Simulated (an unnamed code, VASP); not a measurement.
Fe: VASP beside the unnamed code

Contents of INCAR:

```
SYSTEM = Fe
PREC = Accurate
ENCUT = 600
EDIFF = 1E-7
ISMEAR = -1
SIGMA = 0.1
LREAL = .FALSE.
LASPH = .TRUE.
NELM = 100
ALGO = Normal
ISIF = 3
LWAVE = .FALSE.
LCHARG = .FALSE.
IBRION = 2
NSW = 80
EDIFFG = -0.01
```

KPOINTS

```
regular mesh
0
G
  15 15 15
  0 0 0
```

POSCAR

```
Fe
1.0
    0.0000000000      1.8057818448      1.8057818448
    1.8057818448      0.0000000000      1.8057818448
    1.8057818448      1.8057818448      0.0000000000
Fe
1
Direct
    0.0000000000      0.0000000000      0.0000000000
```

Input for the unnamed code:

```yaml
crystal:
  lattice:
    - [0.0, 1.8057818448, 1.8057818448]
    - [1.8057818448, 0.0, 1.8057818448]
    - [1.8057818448, 1.8057818448, 0.0]
  atoms:
    - { symbol: Fe, position: [0.0, 0.0, 0.0] }
hamiltonian:
  xc: lda
  pseudopotentials:
    kind: paw
    paw:
      Fe: "pseudopotentials/Fe.paw"
basis:
  ecutwfc: 420
  fft_grid_basis: typed
kpoints:
  mp_grid: { grid: [15, 15, 15], shift: [0, 0, 0] }
magnetization:
  spin_polarized: false
scf:
  occupations: { method: fermi_dirac, width: 0.1 }
relax:
  max_steps: 60
  f_tol: 0.01
  cell: {}
```

Alike in both runs: task relaxation of cell and atoms; functional LDA; k mesh 15 × 15 × 15; occupations fermi-dirac, width 0.1 eV; no spin polarisation.

|  | VASP | unnamed code |
| --- | --- | --- |
| version | VASP 6.6.1 | unnamed code |
| potentials or method | VASP PAW LDA potentials, release 64 (Fe), cutoff 600 eV | plane waves (420 eV) with PAW, scalar-relativistic |
| valence electrons in the cell | 8 | 16 |

The unnamed code gave:

```
relaxed volume (Å³/atom)                                     : 9.61
relaxed cell length with the largest relative difference (Å) : 2.386
```

Question: Estimate VASP's values.

Answer: Relaxed volume (Å³/atom): 9.60; relaxed cell length with the largest relative difference (Å): 2.386.

The unnamed code warns that its potentials were made for another functional, while VASP's fit it. LDA's correlation is that of Perdew and Zunger in VASP and of Perdew and Wang (1992) in the unnamed code. VASP's potentials hold 8 valence electrons a cell and the unnamed code's 16, so a difference there can come from the potentials and not from the codes.

Noted on VASP's run: the volume moved by over 15 %.

Time and hardware:

- unnamed code: 3.6 s of wall time on 2 threads of an Arm Neoverse V2.

Each time is that of a single run on a shared host, so it is rough. The unnamed code's time covers its whole relaxation, of 8 steps. The unnamed code was a development build. These times show the scale of the cost.
